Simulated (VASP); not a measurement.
# CmIr2 (Fd-3m) in VASP: a series of runs

The runs below take CmIr2 through single point, with PBE+U.

Everything below comes from runs of VASP 6.6.1. Logs are shortened: lines on timing, memory, paths and dates and some standing lists are left out, and cuts for length are marked.

## 1. The cell of the first run

It takes space group Fd-3m (No. 227, cubic). Conventional cell: a = 7.478 Å, b = 7.478 Å, c = 7.478 Å, α = 90.00°, β = 90.00°, γ = 90.00°. Within 3.5 Å of Ir (site symmetry -3m) lie 6 Ir at 2.64 Å and 6 Cm at 3.10 Å. Within 4.1 Å of Cm (site symmetry -43m) lie 12 Ir at 3.10 Å and 4 Cm at 3.24 Å.

## 2. Single point, PBE+U, collinear spin

POSCAR reads:

```
CmIr2
1.0
    0.0000000000      3.7388793800      3.7388793800
    3.7388793800      0.0000000000      3.7388793800
    3.7388793800      3.7388793800      0.0000000000
Ir Cm
4 2
Direct
    0.6250000000      0.6250000000      0.6250000000
    0.1250000000      0.6250000000      0.6250000000
    0.6250000000      0.6250000000      0.1250000000
    0.6250000000      0.1250000000      0.6250000000
    0.0000000000      0.0000000000      0.0000000000
    0.2500000000      0.2500000000      0.2500000000
```

INCAR.step1 reads:

```
ALGO = Normal
EDIFF = 1E-6
ENCUT = 400
GGA = PE
GGA_COMPAT = False
ISIF = 2
ISMEAR = -1
ISPIN = 2
LASPH = True
LCHARG = True
LDAU = True
LDAUJ = 0 0
LDAUL = 2 3
LDAUPRINT = 1
LDAUTYPE = 2
LDAUU = 1.65 4.85
LMAXMIX = 6
LORBIT = 11
LREAL = False
LWAVE = False
MAGMOM = 1 1 1 1 7 7
NBANDS = 49
NEDOS = 2001
NELM = 200
PREC = Accurate
SIGMA = 0.1
```

KPOINTS.step1 reads:

```
k-points
0
Gamma
  6 6 6
```

INCAR.step2 reads:

```
ALGO = Normal
EDIFF = 1E-6
ENCUT = 400
GGA = PE
GGA_COMPAT = False
ICHARG = 11
ISIF = 2
ISMEAR = -5
ISPIN = 2
LASPH = True
LCHARG = False
LDAU = True
LDAUJ = 0 0
LDAUL = 2 3
LDAUPRINT = 1
LDAUTYPE = 2
LDAUU = 1.65 4.85
LMAXMIX = 6
LORBIT = 11
LREAL = False
LWAVE = False
MAGMOM = 1 1 1 1 7 7
NEDOS = 1001
NELM = 200
PREC = Accurate
SIGMA = 0.1
```

KPOINTS.step2 reads:

```
k-points
0
Gamma
  9 9 9
```

Potentials or basis: VASP PAW PBE potentials, release 64 (Ir, Cm).

On the command line:

```console
cat potpaw_PBE.64/Ir/POTCAR potpaw_PBE.64/Cm/POTCAR > POTCAR
cp INCAR.step1 INCAR
cp KPOINTS.step1 KPOINTS
mpirun -np 1 vasp_std > vasp.out
cp INCAR.step2 INCAR
cp KPOINTS.step2 KPOINTS
mpirun -np 1 vasp_std > vasp.out
```

OUTCAR:

```text
EDIFF = 1E-6
   ENCUT = 400
   GGA = PE
   ICHARG = 11
   ISIF = 2
   ISMEAR = -5
   ISPIN = 2
   LASPH = True
   LORBIT = 11
   LREAL = False
   NELM = 200
   PREC = Accurate

 ion  position               nearest neighbor table
   1  0.625  0.625  0.625-   2 2.64   3 2.64   4 2.64   3 2.64   4 2.64   2 2.64   6 3.10   5 3.10
                             6 3.10   5 3.10   6 3.10   5 3.10
   2  0.125  0.625  0.625-   1 2.64   3 2.64   4 2.64   1 2.64   3 2.64   4 2.64   5 3.10   6 3.10
                             5 3.10   5 3.10   6 3.10   6 3.10
   3  0.625  0.625  0.125-   1 2.64   1 2.64   2 2.64   4 2.64   4 2.64   2 2.64   6 3.10   5 3.10
                             6 3.10   5 3.10   6 3.10   5 3.10
   4  0.625  0.125  0.625-   1 2.64   3 2.64   1 2.64   2 2.64   3 2.64   2 2.64   5 3.10   6 3.10
                             5 3.10   6 3.10   6 3.10   5 3.10
   5  0.000  0.000  0.000-   1 3.10   3 3.10   4 3.10   1 3.10   2 3.10   3 3.10   1 3.10   2 3.10
                             4 3.10   2 3.10   3 3.10   4 3.10   6 3.24   6 3.24   6 3.24   6 3.24
   6  0.250  0.250  0.250-   2 3.10   3 3.10   4 3.10   1 3.10   2 3.10   4 3.10   1 3.10   2 3.10
                             3 3.10   1 3.10   3 3.10   4 3.10   5 3.24   5 3.24   5 3.24   5 3.24

  LATTYP: Found a face centered cubic cell.
 ALAT       =     7.4777587600

  Lattice vectors:

 A1 = (   0.0000000000,   3.7388793800,   3.7388793800)
 A2 = (   3.7388793800,   0.0000000000,   3.7388793800)
 A3 = (   3.7388793800,   3.7388793800,   0.0000000000)

Analysis of symmetry for initial positions (statically):
=====================================================================
 Subroutine PRICEL returns:
 Original cell was already a primitive cell.

 Routine SETGRP: Setting up the symmetry group for a
 face centered cubic supercell.

 Subroutine GETGRP returns: Found 48 space group operations
 (whereof 24 operations were pure point group operations)
 out of a pool of 48 trial point group operations.

The static configuration has the point symmetry T_d .
 The point group associated with its full space group is O_h .

Analysis of symmetry for dynamics (positions and initial velocities):
=====================================================================
 Subroutine PRICEL returns:
 Original cell was already a primitive cell.

 Routine SETGRP: Setting up the symmetry group for a
 face centered cubic supercell.

 Subroutine GETGRP returns: Found 48 space group operations
 (whereof 24 operations were pure point group operations)
 out of a pool of 48 trial point group operations.

The dynamic configuration has the point symmetry T_d .
 The point group associated with its full space group is O_h .

Analysis of structural, dynamic, and magnetic symmetry:
=====================================================================
 Subroutine PRICEL returns:
 Original cell was already a primitive cell.

[... 144 lines left out ...]
   angular momentum for each species LDAUL =     2    3
   U (eV)           for each species LDAUU =   1.6  4.8
   J (eV)           for each species LDAUJ =   0.0  0.0
   GGA     = PE    functional components
   LHFCALC =     F    Hartree Fock is set to
   AEXX    =    0.0000 exact exchange contribution
   IVDW    =     0    specifies the selected vdW correction
   LEPSILON=     F    determine dielectric tensor
   LRPA    =     F    only Hartree local field effects (RPA)
 spin polarized calculation
 Fermi weights with tetrahedron method with Bloechl corrections
  energy-cutoff  :      400.00
  volume of cell :      104.53
 maximum number of plane-waves:      1918

atom =   1  type =  1  l = 2

 onsite density matrix

spin component  1
[... 194 lines left out ...]
  o =  0.0057  v =  0.0000  0.0000  0.0000  0.0000  0.0000  0.0000  0.0000  0.0000 -1.0000  0.0000 -0.0000  0.0000  0.0000  0.0000      0.0000  0.0000  0.0000  0.0000  0.0000  0.0000  0.0000  0.0000  0.0000  0.0000  0.0000  0.0000  0.0000  0.0000
  o =  0.0151  v =  0.0000  0.0000  0.0000  0.0000  0.0000  0.0000  0.0000 -0.7906 -0.0000 -0.6124 -0.0000 -0.0029  0.0000  0.0037      0.0000  0.0000  0.0000  0.0000  0.0000  0.0000  0.0000  0.0000  0.0000  0.0000  0.0000  0.0000  0.0000  0.0000
  o =  0.0151  v =  0.0000  0.0000  0.0000  0.0000  0.0000  0.0000  0.0000 -0.0037 -0.0000 -0.0029  0.0000  0.6124 -0.0000 -0.7906      0.0000  0.0000  0.0000  0.0000  0.0000  0.0000  0.0000  0.0000  0.0000  0.0000  0.0000  0.0000  0.0000  0.0000
  o =  0.0151  v =  0.0000  0.0000  0.0000  0.0000  0.0000  0.0000  0.0000 -0.0000 -0.0000 -0.0000  1.0000 -0.0000 -0.0000  0.0000      0.0000  0.0000  0.0000  0.0000  0.0000  0.0000  0.0000  0.0000  0.0000  0.0000  0.0000  0.0000  0.0000  0.0000
  o =  0.0152  v =  0.0000  0.0000  0.0000  0.0000  0.0000  0.0000  0.0000 -0.0000 -0.0000  0.0000 -0.0000 -0.0000 -1.0000 -0.0000      0.0000  0.0000  0.0000  0.0000  0.0000  0.0000  0.0000  0.0000  0.0000  0.0000  0.0000  0.0000  0.0000  0.0000
  o =  0.0152  v =  0.0000  0.0000  0.0000  0.0000  0.0000  0.0000  0.0000 -0.0249 -0.0000  0.0322 -0.0000 -0.7899  0.0000 -0.6119      0.0000  0.0000  0.0000  0.0000  0.0000  0.0000  0.0000  0.0000  0.0000  0.0000  0.0000  0.0000  0.0000  0.0000
  o =  0.0152  v =  0.0000  0.0000  0.0000  0.0000  0.0000  0.0000  0.0000  0.6119 -0.0000 -0.7899 -0.0000 -0.0322 -0.0000 -0.0249      0.0000  0.0000  0.0000  0.0000  0.0000  0.0000  0.0000  0.0000  0.0000  0.0000  0.0000  0.0000  0.0000  0.0000
  o =  0.9892  v =  0.0000  1.0000  0.0000 -0.0000 -0.0000 -0.0000  0.0000  0.0000  0.0000  0.0000  0.0000  0.0000  0.0000  0.0000      0.0000  0.0000  0.0000  0.0000  0.0000  0.0000  0.0000  0.0000  0.0000  0.0000  0.0000  0.0000  0.0000  0.0000
  o =  0.9910  v =  0.0000  0.0000  0.0000  1.0000  0.0000  0.0000 -0.0000  0.0000  0.0000  0.0000  0.0000  0.0000  0.0000  0.0000      0.0000  0.0000  0.0000  0.0000  0.0000  0.0000  0.0000  0.0000  0.0000  0.0000  0.0000  0.0000  0.0000  0.0000
  o =  0.9910  v = -0.7906  0.0000 -0.6124  0.0000  0.0000  0.0000 -0.0000  0.0000  0.0000  0.0000  0.0000  0.0000  0.0000  0.0000      0.0000  0.0000  0.0000  0.0000  0.0000  0.0000  0.0000  0.0000  0.0000  0.0000  0.0000  0.0000  0.0000  0.0000
  o =  0.9910  v =  0.0000  0.0000  0.0000 -0.0000  0.6124 -0.0000 -0.7906  0.0000  0.0000  0.0000  0.0000  0.0000  0.0000  0.0000      0.0000  0.0000  0.0000  0.0000  0.0000  0.0000  0.0000  0.0000  0.0000  0.0000  0.0000  0.0000  0.0000  0.0000
  o =  0.9930  v =  0.0000  0.0000  0.0000 -0.0000  0.7906 -0.0000  0.6124  0.0000  0.0000  0.0000  0.0000  0.0000  0.0000  0.0000      0.0000  0.0000  0.0000  0.0000  0.0000  0.0000  0.0000  0.0000  0.0000  0.0000  0.0000  0.0000  0.0000  0.0000
  o =  0.9930  v = -0.6124 -0.0000  0.7906 -0.0000 -0.0000 -0.0000  0.0000  0.0000  0.0000  0.0000  0.0000  0.0000  0.0000  0.0000      0.0000  0.0000  0.0000  0.0000  0.0000  0.0000  0.0000  0.0000  0.0000  0.0000  0.0000  0.0000  0.0000  0.0000
  o =  0.9930  v =  0.0000 -0.0000 -0.0000  0.0000 -0.0000 -1.0000 -0.0000  0.0000  0.0000  0.0000  0.0000  0.0000  0.0000  0.0000      0.0000  0.0000  0.0000  0.0000  0.0000  0.0000  0.0000  0.0000  0.0000  0.0000  0.0000  0.0000  0.0000  0.0000

 number of electron      72.0000005 magnetization      14.0147658

 Free energy of the ion-electron system (eV)
  ---------------------------------------------------
  ext. energy  EPLUGINS =         0.00000000
  ---------------------------------------------------
  free energy    TOTEN  =       -66.89534867 eV

  energy without entropy =      -66.89534867  energy(sigma->0) =      -66.89534867

 E-fermi :  10.9099     XC(G=0): -13.1527

 val. band max:       10.9632758591   @ k =   0.1111   0.1111   0.0000
 cond. band min:      10.8484857008   @ k =  -0.3333   0.4444   0.1111
 fundamental gap:     -0.1147901583
 Fermi energy:        10.9098740797

 spin component 1

 k-point     1 :       0.0000    0.0000    0.0000
  band No.  band energies     occupation
      1     -40.8342      1.00000
      2     -40.7098      1.00000
      3     -11.0898      1.00000
      4     -11.0898      1.00000
      5     -11.0898      1.00000
      6     -10.3598      1.00000
[... 2441 lines left out ...]
     47      15.4491      0.00000
     48      15.4491      0.00000

 [... further k-points ...]

 [bands above 48 left out]

------------------------ aborting loop because EDIFF is reached ----------------------------------------

  FORCE on cell =-STRESS in cart. coord.  units (eV):
  Direction    XX          YY          ZZ          XY          YZ          ZX
  --------------------------------------------------------------------------------------
  -------------------------------------------------------------------------------------
  Total        8.7961094      8.7961094      8.7961094     -0.0000000      0.0000000      0.0000000
  in kB      134.8176794    134.8176794    134.8176794     -0.0000000      0.0000000      0.0000000
  external PRESSURE =     134.8176794 kB  Pullay stress =       0.0000000 kB

 VOLUME and BASIS-vectors are now :
 -----------------------------------------------------------------------------
  energy-cutoff  :      400.00
  volume of cell :      104.53
      direct lattice vectors                 reciprocal lattice vectors
     0.000000000  3.738879380  3.738879380    -0.133729909  0.133729909  0.133729909
     3.738879380  0.000000000  3.738879380     0.133729909 -0.133729909  0.133729909
     3.738879380  3.738879380  0.000000000     0.133729909  0.133729909 -0.133729909

 POSITION                                       TOTAL-FORCE (eV/Angst)
 -----------------------------------------------------------------------------------
      4.67360      4.67360      4.67360         0.000000      0.000000     -0.000000
      4.67360      2.80416      2.80416         0.000000      0.000000     -0.000000
      2.80416      2.80416      4.67360        -0.000000      0.000000     -0.000000
      2.80416      4.67360      2.80416        -0.000000      0.000000     -0.000000
      0.00000      0.00000      0.00000         0.000000      0.000000      0.000000
      1.86944      1.86944      1.86944        -0.000000     -0.000000     -0.000000
 -----------------------------------------------------------------------------------
    total drift:                                0.000000     -0.000000      0.000000

  FREE ENERGIE OF THE ION-ELECTRON SYSTEM (eV)
  ---------------------------------------------------
  free  energy   TOTEN  =       -66.8953486738 eV

  energy  without entropy=      -66.8953486738  energy(sigma->0) =      -66.89534867

 total charge

# of ion       s       p       d       f       tot
--------------------------------------------------
    1        0.743   0.612   7.256   0.000   8.611
    2        0.743   0.612   7.256   0.000   8.611
    3        0.743   0.612   7.256   0.000   8.611
    4        0.743   0.612   7.256   0.000   8.611
    5        2.195   6.298   0.914   7.016  16.423
    6        2.195   6.298   0.914   7.016  16.423
--------------------------------------------------
tot          7.364  15.042  30.852  14.032  67.290

 magnetization (x)

# of ion       s       p       d       f       tot
--------------------------------------------------
    1       -0.012   0.018  -0.124   0.000  -0.118
    2       -0.012   0.018  -0.124   0.000  -0.118
    3       -0.012   0.018  -0.124   0.000  -0.118
    4       -0.012   0.018  -0.124   0.000  -0.118
    5        0.034  -0.055   0.192   6.827   6.998
    6        0.034  -0.055   0.192   6.827   6.998
--------------------------------------------------
tot          0.021  -0.037  -0.112  13.654  13.525
```

Run time: 17 min. Hardware: 1 thread of Intel Xeon Platinum 8259CL at 2.50GHz (Skylake/Cascade Lake), shared host; peak memory 0.37 GiB.

Results:

| Property | Result |
| --- | --- |
| Net moment | 14.01 μB per cell |
| Site moments | Ir -0.12; Cm +7.00 μB |
| Valence electrons inside the program's atomic spheres | Ir 8.61; Cm 16.42 |

Levels at points of the mesh, in eV from the Fermi level:
Spin up:
```
           k point  band 39  band 40  band 41  band 42  band 43  band 44  band 45  band 46  band 47  band 48
(0.00, 0.00, 0.00)    -0.75    -0.66    -0.66    -0.66     0.30     0.30     0.30     1.41     2.46     2.46
```
Spin down:
| k point | band 25 | band 26 | band 27 | band 28 | band 29 | band 30 | band 31 | band 32 | band 33 | band 34 |
| --- | --- | --- | --- | --- | --- | --- | --- | --- | --- | --- |
| (0.00, 0.00, 0.00) | -0.82 | -0.82 | -0.49 | -0.49 | 0.95 | 0.95 | 0.95 | 1.14 | 2.36 | 2.36 |

Eigenvalues of the final occupation matrices:
| site | spin | trace | eigenvalues |
| --- | --- | --- | --- |
| site 1 d | 1 | 3.59 | 0.68 0.68 0.73 0.76 0.76 |
| site 1 d | 2 | 3.72 | 0.69 0.69 0.75 0.80 0.80 |
| site 2 d | 1 | 3.59 | 0.68 0.68 0.73 0.76 0.76 |
| site 2 d | 2 | 3.72 | 0.69 0.69 0.75 0.80 0.80 |
| site 3 d | 1 | 3.59 | 0.68 0.68 0.73 0.76 0.76 |
| site 3 d | 2 | 3.72 | 0.69 0.69 0.75 0.80 0.80 |
| site 4 d | 1 | 3.59 | 0.68 0.68 0.73 0.76 0.76 |
| site 4 d | 2 | 3.72 | 0.69 0.69 0.75 0.80 0.80 |
| site 5 f | 1 | 6.94 | 0.99 0.99 0.99 0.99 0.99 0.99 0.99 |
| site 5 f | 2 | 0.10 | 0.01 0.02 0.02 0.02 0.02 0.02 0.02 |
| site 6 f | 1 | 6.94 | 0.99 0.99 0.99 0.99 0.99 0.99 0.99 |
| site 6 f | 2 | 0.10 | 0.01 0.02 0.02 0.02 0.02 0.02 0.02 |

Caveat: the magnetic or orbital state may not be the lowest; spin-orbit coupling is left out, which moves the levels of the heavy elements; the U is typed as a test and isn't derived for this compound.

(Part 1 of 2 ends here.)
